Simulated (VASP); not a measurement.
A run of VASP 6.6.1:

INCAR

```
ALGO     = Normal         # electronic algorithm
EDIFF    = 1E-6           # SCF threshold, eV
ENCUT    = 500            # plane-wave cutoff, eV
GGA_COMPAT= F            
ISIF     = 2              # what is computed and relaxed
ISMEAR   = -1             # smearing method
LASPH    = T              # aspherical terms in the spheres
LCHARG   = T              # write CHGCAR
LELF     = T              # ELF
LREAL    = F              # projectors in reciprocal space
LVHAR    = T            
LWAVE    = F              # write WAVECAR
NBANDS   = 11             # bands
NELM     = 120            # most SCF steps
PREC     = Accurate       # precision mode
SIGMA    = 0.05           # smearing width, eV
```

Contents of KPOINTS:

```
k-points
0
Gamma
  22 22 22
```

File POSCAR:

```
Pt
1.0
    0.0000000000      1.9468700150      1.9468700150
    1.9468700150      0.0000000000      1.9468700150
    1.9468700150      1.9468700150      0.0000000000
Pt
1
Direct
    0.0000000000      0.0000000000      0.0000000000
```

Potentials or basis: VASP PAW LDA potentials, release 64 (Pt).

Command:

```sh
$ cat potpaw_LDA.64/Pt/POTCAR > POTCAR
$ mpirun -np 1 vasp_std > vasp.out
```

Hardware: 1 thread of Intel Xeon 8481C, on a shared host.

Problem. Estimate the wall time of this run.

Solution. It took 36 s on 1 thread of Intel Xeon 8481C (shared host), peak memory 0.16 GiB. Counts: scf iterations 11, k points 328.
